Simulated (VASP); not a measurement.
## BiAuSe: single point with PBE

Crystal: BiAuSe.

```
Au Bi Se
1.0
     6.56608   -0.02911   -0.08327
    -0.02911    6.41501    0.08036
    -0.08327    0.08036    6.59429
Au Bi Se
4 4 4
Direct
  0.98588 0.99429 0.99072
  0.48491 0.00519 0.48834
  0.48398 0.50593 0.99874
  0.02865 0.49130 0.52340
  0.62255 0.61625 0.60868
  0.89260 0.37704 0.11328
  0.10793 0.87413 0.38431
  0.39834 0.12551 0.87893
  0.36428 0.38787 0.36927
  0.12963 0.65354 0.86540
  0.86517 0.11039 0.61797
  0.62238 0.87697 0.13080
```

* Program: VASP 6.6.1
* Task: single point
* Functional: PBE
* Potentials or basis: VASP PAW PBE potentials, release 64 (Au, Bi_d, Se)
* Cutoff: 520 eV
* k mesh: 2 × 3 × 2
* Occupations: methfessel-paxton, width 0.15 eV
* Spin: no spin polarisation

| Quantity | Value |
| --- | --- |
| Pressure | 11.1 GPa |
| Largest force | 1.570 eV/Å |
| Band gap on the k mesh | zero (bands 64 and 65 overlap by 0.47 eV) |

Forces in eV/Å, atoms in the order of the input:
```
Au   0.259 -0.001 -0.403
Au   0.587  0.579 -0.173
Au   0.610  1.032  0.395
Au  -1.062 -1.154 -0.086
Bi   0.374  0.053  0.327
Bi  -0.287  0.647  0.378
Bi  -0.103  0.500 -0.632
Bi  -1.012 -0.464 -0.389
Se   0.554 -0.609 -0.152
Se  -0.040 -0.721  0.473
Se   0.068  0.532  0.050
Se   0.051 -0.394  0.212
```

Stress tensor (GPa, compression positive):
```
10.62 -0.08  0.24
-0.08 12.56  0.42
 0.24  0.42 10.12
```

Levels at points of the mesh, in eV from the Fermi level:
| k point | band 62 | band 63 | band 64 | band 65 | band 66 | band 67 |
| --- | --- | --- | --- | --- | --- | --- |
| (0.00, 0.00, 0.00) | -1.75 | -1.51 | 0.02 | 0.90 | 0.98 | 1.06 |
| (0.50, 0.00, 0.00) | -1.24 | -0.18 | -0.03 | 0.25 | 0.48 | 1.24 |
| (0.00, 0.00, 0.50) | -1.28 | -0.18 | 0.02 | 0.27 | 0.44 | 1.17 |
| (0.50, 0.00, 0.50) | -0.88 | -0.71 | -0.62 | -0.08 | 0.05 | 0.55 |

Run time: 2.6 min on 1 thread of Intel(R) Xeon(R) Platinum 8488C (Sapphire Rapids), with other jobs on the host, peak memory 0.41 GiB.

Caveat: the k points lie up to 0.48 Å⁻¹ apart; spin-orbit coupling is left out, which moves the levels of the heavy elements; forces of over 1 eV/Å act on the atoms, so gaps and moduli don't describe the material at rest.
